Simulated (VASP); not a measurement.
# Si3Ge (P-4m2) in VASP: notebook

The runs below take Si3Ge through single point, with PBE-based screened hybrid.

Program: VASP 6.6.1. These are calculated values, not measurements. Logs are shortened: lines on timing, memory, paths and dates and some standing lists are left out, and cuts for length are marked.

## 1. The cell of the first run

It takes space group P-4m2 (No. 115, tetragonal). The conventional cell has a = 3.888 Å, b = 3.888 Å, c = 5.484 Å, α = 90.00°, β = 90.00°, γ = 90.00°. Within 3.1 Å of Si (site symmetry 2mm) lie 2 Si at 2.36 Å and 2 Ge at 2.39 Å. Within 3.1 Å of Si (site symmetry -4m2) lie 4 Si at 2.36 Å. Within 3.2 Å of Ge (site symmetry -4m2) lie 4 Si at 2.39 Å.

## 2. Single point, PBE-based screened hybrid

The input, POSCAR:

```
Si3Ge
1.0
    3.8880966177      0.0000000000      0.0000000000
    0.0000000000      3.8880966177      0.0000000000
    0.0000000000      0.0000000000      5.4836775972
Si Ge
3 1
Direct
    0.5000000000      0.0000000000      0.7548774920
    0.5000000000      0.5000000000      0.0000000000
    0.0000000000      0.5000000000      0.2451225080
    0.0000000000      0.0000000000      0.5000000000
```

The input, INCAR.step1:

```
SYSTEM = Si3Ge
PREC     = Accurate       ! precision mode
ENCUT    = 520            ! plane-wave cutoff, eV
EDIFF    = 1E-5           ! SCF threshold, eV
ISMEAR   = 0              ! smearing method
SIGMA    = 0.01           ! smearing width, eV
LREAL    = .FALSE.        ! projectors in reciprocal space
LASPH    = .TRUE.         ! aspherical terms in the spheres
NELM     = 100            ! most SCF steps
ALGO     = Normal         ! electronic algorithm
ISIF     = 2              ! what is computed and relaxed
LWAVE    = .TRUE.         ! write WAVECAR
GGA      = PE             ! functional
NBANDS   = 21             ! bands
```

The input, INCAR.step2:

```
SYSTEM = Si3Ge
PREC     = Accurate       ! precision mode
ENCUT    = 520            ! plane-wave cutoff, eV
EDIFF    = 1E-7           ! SCF threshold, eV
ISMEAR   = 0              ! smearing method
SIGMA    = 0.01           ! smearing width, eV
LREAL    = .FALSE.        ! projectors in reciprocal space
LASPH    = .TRUE.         ! aspherical terms in the spheres
NELM     = 100            ! most SCF steps
ALGO     = Normal         ! electronic algorithm
ISIF     = 2              ! what is computed and relaxed
LWAVE    = .FALSE.        ! write WAVECAR
LCHARG   = .TRUE.         ! write CHGCAR
GGA      = PE             ! functional
LHFCALC  = .TRUE.         ! exact exchange
AEXX     = 1.0            ! exact-exchange fraction
HFSCREEN = 0.1            ! screening, 1/A
PRECFOCK = Normal       
LELF     = .TRUE.         ! ELF
LVHAR    = .TRUE.       
ISTART   = 1            
NBANDS   = 21             ! bands
ALDAC    = 1.0          
AGGAC    = 1.0
```

The input, KPOINTS:

```
regular mesh
0
G
  4 4 2
  0 0 0
```

Potentials or basis: VASP PAW PBE potentials, release 64 (Si, Ge_d).

Run with:

```bash
cat potpaw_PBE.64/Si/POTCAR potpaw_PBE.64/Ge_d/POTCAR > POTCAR
cp INCAR.step1 INCAR
mpirun -np 1 vasp_std > vasp.out
cp INCAR.step2 INCAR
mpirun -np 1 vasp_std > vasp.out
```

OUTCAR:

```text
SYSTEM = Si3Ge
   PREC = Accurate
   ENCUT = 520
   EDIFF = 1E-7
   ISMEAR = 0
   LREAL = .FALSE.
   LASPH = .TRUE.
   NELM = 100
   ISIF = 2
   GGA = PE
   LHFCALC = .TRUE.
   AEXX = 1.0
   HFSCREEN = 0.1
   PRECFOCK = Normal
   ISTART = 1

 ion  position               nearest neighbor table
   1  0.500  0.000  0.755-   2 2.36   2 2.36   4 2.39   4 2.39
   2  0.500  0.500  0.000-   1 2.36   3 2.36   1 2.36   3 2.36
   3  0.000  0.500  0.245-   2 2.36   2 2.36   4 2.39   4 2.39
   4  0.000  0.000  0.500-   1 2.39   3 2.39   3 2.39   1 2.39

  LATTYP: Found a simple tetragonal cell.
 ALAT       =     3.8880966177
 C/A-ratio  =     1.4103758565

  Lattice vectors:

 A1 = (   3.8880966177,   0.0000000000,   0.0000000000)
 A2 = (   0.0000000000,   3.8880966177,   0.0000000000)
 A3 = (   0.0000000000,   0.0000000000,   5.4836775972)

Analysis of symmetry for initial positions (statically):
=====================================================================
 Subroutine PRICEL returns:
 Original cell was already a primitive cell.

 Routine SETGRP: Setting up the symmetry group for a
 simple tetragonal supercell.

 Subroutine GETGRP returns: Found  8 space group operations
 (whereof  8 operations were pure point group operations)
 out of a pool of 16 trial point group operations.

The static configuration has the point symmetry D_2d.

Analysis of symmetry for dynamics (positions and initial velocities):
=====================================================================
 Subroutine PRICEL returns:
 Original cell was already a primitive cell.

 Routine SETGRP: Setting up the symmetry group for a
 simple tetragonal supercell.

 Subroutine GETGRP returns: Found  8 space group operations
 (whereof  8 operations were pure point group operations)
 out of a pool of 16 trial point group operations.

The dynamic configuration has the point symmetry D_2d.

 Subroutine INISYM returns: Found  8 space group operations
 (whereof  8 operations are pure point group operations),
 and found     1 'primitive' translations

----------------------------------------------------------------------------------------

                                     Primitive cell

  volume of cell :      82.8984

  direct lattice vectors                    reciprocal lattice vectors
     3.888096618  0.000000000  0.000000000     0.257195255  0.000000000  0.000000000
     0.000000000  3.888096618  0.000000000     0.000000000  0.257195255  0.000000000
     0.000000000  0.000000000  5.483677597     0.000000000  0.000000000  0.182359371

  length of vectors
     3.888096618  3.888096618  5.483677597     0.257195255  0.257195255  0.182359371

  position of ions in fractional coordinates (direct lattice)
     0.500000000  0.000000000  0.754877492
     0.500000000  0.500000000  0.000000000
     0.000000000  0.500000000  0.245122508
     0.000000000  0.000000000  0.500000000

  ion indices of the primitive-cell ions
   primitive index   ion index
                 1           1
                 2           2
                 3           3
                 4           4

----------------------------------------------------------------------------------------

 KPOINTS: regular mesh

Automatic generation of k-mesh.
 Grid dimensions read from file:
 generate k-points for:    4    4    2

 Generating k-lattice:

  Cartesian coordinates                     Fractional coordinates (reciprocal lattice)
     0.064298814  0.000000000  0.000000000     0.250000000  0.000000000  0.000000000
     0.000000000  0.064298814  0.000000000     0.000000000  0.250000000  0.000000000
     0.000000000  0.000000000  0.091179686     0.000000000  0.000000000  0.500000000

  Length of vectors
     0.064298814  0.064298814  0.091179686

  Shift w.r.t. Gamma in fractional coordinates (k-lattice)
     0.000000000  0.000000000  0.000000000

 Subroutine IBZKPT returns following result:
 ===========================================

 Found     12 irreducible k-points:

 Following reciprocal coordinates:
            Coordinates               Weight
  0.000000  0.000000  0.000000      1.000000
  0.250000  0.000000  0.000000      4.000000
  0.500000  0.000000  0.000000      2.000000
  0.250000  0.250000  0.000000      4.000000
  0.500000  0.250000  0.000000      4.000000
  0.500000  0.500000  0.000000      1.000000
  0.000000  0.000000  0.500000      1.000000
  0.250000  0.000000  0.500000      4.000000
  0.500000  0.000000  0.500000      2.000000
  0.250000  0.250000  0.500000      4.000000
  0.500000  0.250000  0.500000      4.000000
  0.500000  0.500000  0.500000      1.000000
   k-points           NKPTS =     12   k-points in BZ     NKDIM =     32   number of bands    NBANDS=     21
   number of dos      NEDOS =    301   number of ions     NIONS =      4
   total plane-waves  NPLWV =  37800
   dimension x,y,z NGX =    30 NGY =   30 NGZ =   42
   dimension x,y,z NGXF=    60 NGYF=   60 NGZF=   84
   ions per type =               3   1
   NGX,Y,Z   is equivalent  to a cutoff of  12.83, 12.83, 12.73 a.u.
   NGXF,Y,Z  is equivalent  to a cutoff of  25.65, 25.65, 25.47 a.u.
 SYSTEM =  Si3Ge
   PREC   = accura    normal or accurate (medium, high low for compatibility)
   ISTART =      1    job   : 0-new  1-cont  2-samecut
   ICHARG =      0    charge: 1-file 2-atom 10-const
   ISPIN  =      1    spin polarized calculation?
   LNONCOLLINEAR =      F non collinear calculations
   LSORBIT =      F    spin-orbit coupling
   LASPH  =      T    aspherical Exc in radial PAW
   ENCUT  =  520.0 eV  38.22 Ry    6.18 a.u.   7.23  7.23 10.20*2*pi/ulx,y,z
   NELM   =    100;   NELMIN=  2; NELMDL=  0     # of ELM steps
   EDIFF  = 0.1E-06   stopping-criterion for ELM
   LREAL  =      F    real-space projection
   EDIFFG = 0.1E-05   stopping-criterion for IOM
   NSW    =      0    number of steps for IOM
   IBRION =     -1    ionic relax: 0-MD 1-quasi-New 2-CG
   NFREE  =      0    steps in history (QN), initial steepest desc. (CG)
   ISIF   =      2    stress and relaxation
   ISYM   =      3    0-nonsym 1-usesym 2-fastsym
   POTIM  = 0.5000    time-step for ionic-motion
   TEBEG  =    0.0;   TEEND  =   0.0 temperature during run
   PSTRESS=    0.0 pullay stress
   NELECT =      26.0000    total number of electrons
   NUPDOWN=      -1.0000    fix difference up-down
   EMIN   =  10.00;   EMAX   =-10.00  energy-range for DOS
   EFERMI =   0.00;   METHOD = LEGACY
   ISMEAR =     0;   SIGMA  =   0.01  broadening in eV -4-tet -1-fermi 0-gaus
   EFERMI_NEDOS =   21; number of points for ismear=-14 and -15
   IALGO  =     38    algorithm
   IMIX   =      1    mixing-type and parameters
     AMIX     =   0.40;   BMIX     =  1.00
     AMIX_MAG =   1.60;   BMIX_MAG =  1.00
  volume/ion in A,a.u.               =      20.72       139.86
  Fermi-wavevector in a.u.,A,eV,Ry     =   1.112288  2.101920 16.832920  1.237185
  Thomas-Fermi vector in A             =   2.248861
   LORBIT       =      0    0 simple, 1 ext, 2 COOP (PROOUT), +10 PAW based schemes
   GGA     = PE    functional components
   LHFCALC =     T    Hartree Fock is set to
   PRECFOCK=normal    Normal, Fast or Accurate (Low or Medium for compatibility)
   ENCUT4O =  -1.0   cutoff for four orbital integrals eV
   NKREDX  =     1    reduce k-point grid by
   NKREDY  =     1    reduce k-point grid by
   NKREDZ  =     1    reduce k-point grid by
   AEXX    =    1.0000 exact exchange contribution
   HFSCREEN=    0.1000 screening length (either q_TF or 0.3 A-1)
   HFSCREENC=   0.1000 screening length for correlation (either q_TF or 0.3 A-1)
   ENCUTFOCK=  -1.0 apply spherical cutoff to Coloumb kernel
   IVDW    =     0    specifies the selected vdW correction
   LEPSILON=     F    determine dielectric tensor
   LRPA    =     F    only Hartree local field effects (RPA)
 non-spin polarized calculation
 Gauss-broadening in eV      SIGMA  =   0.01
  energy-cutoff  :      520.00
  volume of cell :       82.90
 maximum number of plane-waves:      2248
 NGX is ok and might be reduce to    30
  NGX = 24; NGY = 24; NGZ = 32

 number of electron      26.0000022 magnetization

 Free energy of the ion-electron system (eV)
  ---------------------------------------------------
  ext. energy  EPLUGINS =         0.00000000
  ---------------------------------------------------
  free energy    TOTEN  =       -39.93814948 eV

  energy without entropy =      -39.93814948  energy(sigma->0) =      -39.93814948

 E-fermi :   3.3399     XC(G=0):  -2.4284

 val. band max:        3.2757351301   @ k =   0.0000   0.0000   0.0000
 cond. band min:       7.5672987407   @ k =   0.5000   0.5000   0.0000
 fundamental gap:      4.2915636106
 Fermi energy:         3.3399280391

 k-point     1 :       0.0000    0.0000    0.0000
  band No.  band energies     occupation
      1     -33.5565      2.00000
      2     -33.5547      2.00000
      3     -33.5547      2.00000
      4     -33.5236      2.00000
      5     -33.5146      2.00000
      6     -14.1289      2.00000
[... 13 lines left out ...]
     20      15.6645      0.00000
     21      16.9297      0.00000

 k-point     2 :       0.2500    0.0000    0.0000
  band No.  band energies     occupation
      1     -33.5566      2.00000
      2     -33.5547      2.00000
      3     -33.5528      2.00000
      4     -33.5227      2.00000
      5     -33.5154      2.00000
      6     -13.3716      2.00000
[... 13 lines left out ...]
     20      14.9392      0.00000
     21      16.9543      0.00000

 k-point     3 :       0.5000    0.0000    0.0000
  band No.  band energies     occupation
      1     -33.5575      2.00000
      2     -33.5547      2.00000
      3     -33.5502      2.00000
      4     -33.5215      2.00000
      5     -33.5163      2.00000
      6     -11.3676      2.00000
[... 13 lines left out ...]
     20      14.6695      0.00000
     21      14.9523      0.00000

 k-point     4 :       0.2500    0.2500    0.0000
  band No.  band energies     occupation
      1     -33.5566      2.00000
      2     -33.5561      2.00000
      3     -33.5494      2.00000
      4     -33.5219      2.00000
      5     -33.5163      2.00000
      6     -12.6078      2.00000
[... 13 lines left out ...]
     20      14.5804      0.00000
     21      14.6717      0.00000

 k-point     5 :       0.5000    0.2500    0.0000
  band No.  band energies     occupation
      1     -33.5575      2.00000
      2     -33.5562      2.00000
      3     -33.5465      2.00000
      4     -33.5209      2.00000
      5     -33.5171      2.00000
      6     -10.5780      2.00000
[... 13 lines left out ...]
     20      17.4098      0.00000
     21      17.5794      0.00000
[... 94 lines left out ...]
     20      15.6888      0.00000
     21      15.8646      0.00000

 k-point    10 :       0.2500    0.2500    0.5000
  band No.  band energies     occupation
      1     -33.5566      2.00000
      2     -33.5561      2.00000
      3     -33.5494      2.00000
      4     -33.5217      2.00000
      5     -33.5163      2.00000
      6     -11.3368      2.00000
[... 13 lines left out ...]
     20      14.7659      0.00000
     21      14.8314      0.00000

 k-point    11 :       0.5000    0.2500    0.5000
  band No.  band energies     occupation
      1     -33.5576      2.00000
      2     -33.5562      2.00000
      3     -33.5464      2.00000
      4     -33.5208      2.00000
      5     -33.5171      2.00000
      6     -10.1978      2.00000
[... 13 lines left out ...]
     20      16.0180      0.00000
     21      16.1111      0.00000

 k-point    12 :       0.5000    0.5000    0.5000
  band No.  band energies     occupation
      1     -33.5574      2.00000
      2     -33.5574      2.00000
      3     -33.5431      2.00000
      4     -33.5201      2.00000
      5     -33.5181      2.00000
      6      -8.3580      2.00000
[... 13 lines left out ...]
     20      13.7463      0.00000
     21      13.7463      0.00000

------------------------ aborting loop because EDIFF is reached ----------------------------------------

  FORCE on cell =-STRESS in cart. coord.  units (eV):
  Direction    XX          YY          ZZ          XY          YZ          ZX
  --------------------------------------------------------------------------------------
  -------------------------------------------------------------------------------------
  Total       -3.0897491     -3.0897491     -3.3942790      0.0000000      0.0000000      0.0000000
  in kB      -59.7155984    -59.7155984    -65.6012493      0.0000000      0.0000000      0.0000000
  external PRESSURE =     -61.6774821 kB  Pullay stress =       0.0000000 kB

 VOLUME and BASIS-vectors are now :
 -----------------------------------------------------------------------------
  energy-cutoff  :      520.00
  volume of cell :       82.90
      direct lattice vectors                 reciprocal lattice vectors
     3.888096618  0.000000000  0.000000000     0.257195255  0.000000000  0.000000000
     0.000000000  3.888096618  0.000000000     0.000000000  0.257195255  0.000000000
     0.000000000  0.000000000  5.483677597     0.000000000  0.000000000  0.182359371

 POSITION                                       TOTAL-FORCE (eV/Angst)
 -----------------------------------------------------------------------------------
      1.94405      0.00000      4.13950        -0.000000     -0.000000     -0.042052
      1.94405      1.94405      0.00000        -0.000000      0.000000     -0.000000
      0.00000      1.94405      1.34417         0.000000     -0.000000      0.042052
      0.00000      0.00000      2.74184        -0.000000     -0.000000     -0.000000
 -----------------------------------------------------------------------------------
    total drift:                                0.000000      0.000000      0.000023

  FREE ENERGIE OF THE ION-ELECTRON SYSTEM (eV)
  ---------------------------------------------------
  free  energy   TOTEN  =       -39.9381494766 eV

  energy  without entropy=      -39.9381494766  energy(sigma->0) =      -39.93814948
```

Run time: 35 min. Hardware: 1 thread of Intel Xeon 8259CL, shared host; peak memory 0.32 GiB.

Results:

```
Free energy            : -39.9381 eV
Pressure               : -6.2 GPa
Largest force          : 0.042 eV/Å
Band gap on the k mesh : 4.29 eV, indirect (least direct gap 4.56 eV)
```

Forces in eV/Å, atoms in the order of the input:
```
Si   0.000  0.000 -0.042
Si   0.000  0.000  0.000
Si   0.000  0.000  0.042
Ge   0.000  0.000  0.000
```

Stress tensor (GPa, compression positive):
```
-5.97  0.00  0.00
 0.00 -5.97  0.00
 0.00  0.00 -6.56
```

Levels at points of the mesh, in eV from the valence-band top:
| k point | band 9 | band 10 | band 11 | band 12 | band 13 | band 14 | band 15 | band 16 | band 17 | band 18 |
| --- | --- | --- | --- | --- | --- | --- | --- | --- | --- | --- |
| (0.00, 0.00, 0.00) | -4.16 | -4.16 | -0.16 | -0.16 | 0.00 | 4.56 | 4.66 | 7.15 | 7.15 | 7.23 |
| (0.50, 0.00, 0.00) | -7.81 | -5.08 | -5.04 | -2.20 | -1.75 | 6.70 | 7.07 | 10.00 | 10.04 | 10.07 |
| (0.50, 0.50, 0.00) | -11.31 | -4.16 | -4.05 | -4.05 | -3.95 | 4.29 | 4.64 | 4.64 | 4.81 | 16.71 |
| (0.00, 0.00, 0.50) | -4.82 | -2.89 | -2.89 | -2.47 | -2.47 | 4.98 | 5.21 | 7.68 | 7.81 | 11.14 |
| (0.50, 0.00, 0.50) | -9.92 | -2.08 | -1.77 | -1.70 | -1.57 | 5.51 | 5.81 | 7.98 | 8.01 | 8.17 |
| (0.50, 0.50, 0.50) | -11.07 | -5.28 | -5.28 | -5.24 | -5.23 | 8.83 | 8.98 | 8.98 | 9.02 | 10.24 |

Caveat: the k points lie up to 0.57 Å⁻¹ apart; the PAW data sets were made with another functional, which shifts forces and pressure a little.

## 3. Single point, PBE-based screened hybrid

POSCAR is that of step 2.

The input, INCAR.step1:

```
SYSTEM = Si3Ge
PREC = Accurate ; ENCUT = 520
EDIFF = 1E-5 ; ISMEAR = 0
SIGMA = 0.01 ; LREAL = .FALSE.
LASPH = .TRUE. ; NELM = 80
ALGO = Normal ; ISIF = 2
LWAVE = .TRUE. ; NBANDS = 21
GGA = PE
```

The input, INCAR.step2:

```
SYSTEM = Si3Ge
PREC = Accurate ; ENCUT = 520
EDIFF = 1E-6 ; ISMEAR = 0
SIGMA = 0.01 ; LREAL = .FALSE.
LASPH = .TRUE. ; NELM = 80
ALGO = Normal ; ISIF = 2
LWAVE = .FALSE. ; LCHARG = .TRUE.
GGA = PE ; LHFCALC = .TRUE.
AEXX = 0.35 ; HFSCREEN = 0.5
PRECFOCK = Normal ; LELF = .TRUE.
LVHAR = .TRUE. ; NBANDS = 21
ISTART = 1
```

The input, KPOINTS:

```
Automatic mesh
0
G
  4 4 2
  0 0 0
```

Potentials or basis: VASP PAW PBE potentials, release 64 (Si, Ge_d).

Run with:

```bash
cat potpaw_PBE.64/Si/POTCAR potpaw_PBE.64/Ge_d/POTCAR > POTCAR
cp INCAR.step1 INCAR
mpirun -np 1 vasp_std > vasp.out
cp INCAR.step2 INCAR
mpirun -np 1 vasp_std > vasp.out
```

Wall time 53 min (1 thread of AMD EPYC 7R13 (Zen 3), shared host); peak memory 0.28 GiB.

It converged, with:

| Quantity | Value |
| --- | --- |
| Free energy | -22.8855 eV |
| Pressure | 0.4 GPa |
| Largest force | 0.074 eV/Å |
| Band gap on the k mesh | 0.74 eV, indirect (least direct gap 0.99 eV) |

Forces on the atoms (eV/Å):
```
Si   0.000  0.000  0.074
Si   0.000  0.000  0.000
Si   0.000  0.000 -0.074
Ge   0.000  0.000  0.000
```

Stress tensor (GPa, compression positive):
```
 0.82  0.00  0.00
 0.00  0.82  0.00
 0.00  0.00 -0.58
```

Levels at points of the mesh, in eV from the valence-band top:
| k point | band 9 | band 10 | band 11 | band 12 | band 13 | band 14 | band 15 | band 16 | band 17 | band 18 |
| --- | --- | --- | --- | --- | --- | --- | --- | --- | --- | --- |
| (0.00, 0.00, 0.00) | -3.13 | -3.13 | -0.01 | 0.00 | 0.00 | 0.99 | 1.13 | 3.03 | 3.03 | 3.08 |
| (0.50, 0.00, 0.00) | -5.95 | -3.99 | -3.94 | -1.63 | -1.32 | 2.63 | 3.01 | 5.27 | 5.46 | 5.62 |
| (0.50, 0.50, 0.00) | -8.58 | -3.15 | -3.08 | -3.08 | -3.02 | 0.74 | 1.14 | 1.14 | 1.29 | 10.71 |
| (0.00, 0.00, 0.50) | -3.78 | -2.19 | -2.19 | -1.91 | -1.91 | 1.29 | 1.59 | 3.57 | 3.69 | 6.27 |
| (0.50, 0.00, 0.50) | -7.49 | -1.53 | -1.33 | -1.28 | -1.17 | 1.44 | 1.83 | 3.74 | 3.84 | 3.99 |
| (0.50, 0.50, 0.50) | -8.41 | -4.09 | -4.09 | -4.09 | -4.03 | 4.71 | 4.88 | 4.88 | 4.99 | 5.39 |

Caveat: the k points lie up to 0.57 Å⁻¹ apart; the PAW data sets were made with another functional, which shifts forces and pressure a little.
